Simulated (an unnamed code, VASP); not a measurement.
BeS in VASP and in the unnamed code

```
Be S
1.0
     3.54329    0.00000    0.00000
     0.00000    3.54329    0.00000
     0.00000    0.00000    7.06712
Be S
4 4
Direct
  0.11138 0.50000 0.25000
  0.50000 0.88862 0.50000
  0.50000 0.11138 0.00000
  0.88862 0.50000 0.75000
  0.00000 0.61138 0.50000
  0.38862 0.00000 0.25000
  0.61138 0.00000 0.75000
  0.00000 0.38862 0.00000
```

Alike in both runs: task relaxation of cell and atoms; functional PBE; k mesh 6 × 6 × 4; occupations gaussian, width 0.1 eV; no spin polarisation.

|  | VASP | unnamed code |
| --- | --- | --- |
| version | VASP 6.6.1 | unnamed code |
| potentials or method | VASP PAW PBE potentials, release 64 (Be, S), cutoff 600 eV | scalar-relativistic, plane waves, PAW |
| valence electrons in the cell | 32 | 32 |

|  | VASP | unnamed code | unnamed code less VASP |
| --- | --- | --- | --- |
| gap on the k mesh at the Fermi level, each at its own relaxed structure (eV) | 1.98 | 1.98 | +0.001 |
| relaxed volume (Å³/atom) | 14.66 | 14.64 | -0.027 |
| relaxed cell length with the largest relative difference (Å) | 3.796 | 3.794 | -0.0025 |

Noted on VASP's run: the volume moved by over 15 %.

Time and hardware:

|  | VASP | unnamed code |
| --- | --- | --- |
| wall time | not given | 39 s |
| run on | 1 core | 1 thread |
| processor | Intel Xeon 8259CL | Arm Neoverse V2 |
| launch command | `mpirun -np 1 vasp_std > vasp.out` | `dft run input.yaml --threads 1 --pin off --max-ram 2560MiB --backend cpu --events-out ev --progress --plain --runs-dir out` |

Each time is that of a single run on a host shared with other jobs, which can slow it. The unnamed code's time covers its whole relaxation, of 7 steps. The unnamed code was a development build. These times show the scale of the cost.
